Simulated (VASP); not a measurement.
Write the native input for VASP 6.6.1 that does the following.

```
Task                               : single point
Functional                         : HSE06
Potentials or basis                : VASP PAW PBE potentials, release 64 (Ti_sv, O)
Cutoff                             : 520 eV
k mesh                             : 6 × 6 × 6
Occupations                        : gaussian, width 0.01 eV
Spin                               : no spin polarisation
Dipole correction                  : no
Grid for exact exchange (PRECFOCK) : Normal
Further INCAR settings             : ALGO = Normal; EDIFF = 1e-06; NBANDS = 19
Share of exact exchange            : 0.25
Screening parameter                : 0.2079 1/Å
```

Crystal: TiO2.

```
Ti O
1.0
    -0.01209    2.39192    2.39192
     2.39192   -0.01209    2.39192
     2.39192    2.39192   -0.01209
Ti O
1 2
Direct
  0.00000 0.00000 0.00000
  0.25029 0.25029 0.25029
  0.74971 0.74971 0.74971
```

This cell differs from its parent crystal: epitaxial 111 strain +0.3%.

These files were run (other wordings do the same):

POSCAR

```
TiO2
1.0
   -0.0120941615      2.3919235782      2.3919235782
    2.3919235782     -0.0120941615      2.3919235782
    2.3919235782      2.3919235782     -0.0120941615
Ti O
1 2
Direct
    0.0000000000      0.0000000000      0.0000000000
    0.2502915068      0.2502915068      0.2502915068
    0.7497084932      0.7497084932      0.7497084932
```

INCAR.step1

```
  PREC = Accurate
  ENCUT = 520
  EDIFF = 1E-5
  ISMEAR = 0
  SIGMA = 0.01
  LREAL = False
  LASPH = True
  NELM = 120
  ALGO = Normal
  ISIF = 2
  LWAVE = True
  LCHARG = False
  GGA = PE
  NBANDS = 19
  GGA_COMPAT = False
  KPAR = 4
```

INCAR.step2

```
  PREC = Accurate
  ENCUT = 520
  EDIFF = 1E-6
  ISMEAR = 0
  SIGMA = 0.01
  LREAL = False
  LASPH = True
  NELM = 120
  ALGO = Normal
  ISIF = 2
  LWAVE = False
  LCHARG = False
  GGA = PE
  LHFCALC = True
  HFSCREEN = 0.2079
  PRECFOCK = Normal
  ISTART = 1
  NBANDS = 19
  GGA_COMPAT = False
  KPAR = 4
```

KPOINTS

```
regular mesh
0
Gamma
  6 6 6
```

Potentials or basis: VASP PAW PBE potentials, release 64 (Ti_sv, O).

The run is started by

```console
$ cat potpaw_PBE.64/Ti_sv/POTCAR potpaw_PBE.64/O/POTCAR > POTCAR
$ cp INCAR.step1 INCAR
$ mpirun -np 4 vasp_std > vasp.out
$ cp INCAR.step2 INCAR
$ mpirun -np 4 vasp_std > vasp.out
```

Results of the run:

```json
{
  "Pressure": "-3.3 GPa",
  "Largest force": "0.005 eV/Å",
  "Band gap on the k mesh": "2.60 eV (least direct gap 3.32 eV)"
}
```

Caveat: the cell differs from its parent crystal (epitaxial 111 strain +0.3%); the cell stands under tension; the structure was generated, so it needn't be the stable form of TiO2; the PAW data sets were made with another functional, which shifts forces and pressure a little.

Wall time 30 min on 4 MPI ranks on Intel(R) Xeon(R) Platinum 8259CL CPU @ 2.50GHz (Skylake/Cascade Lake), with other jobs on the host, peak memory 0.26 GiB a rank.
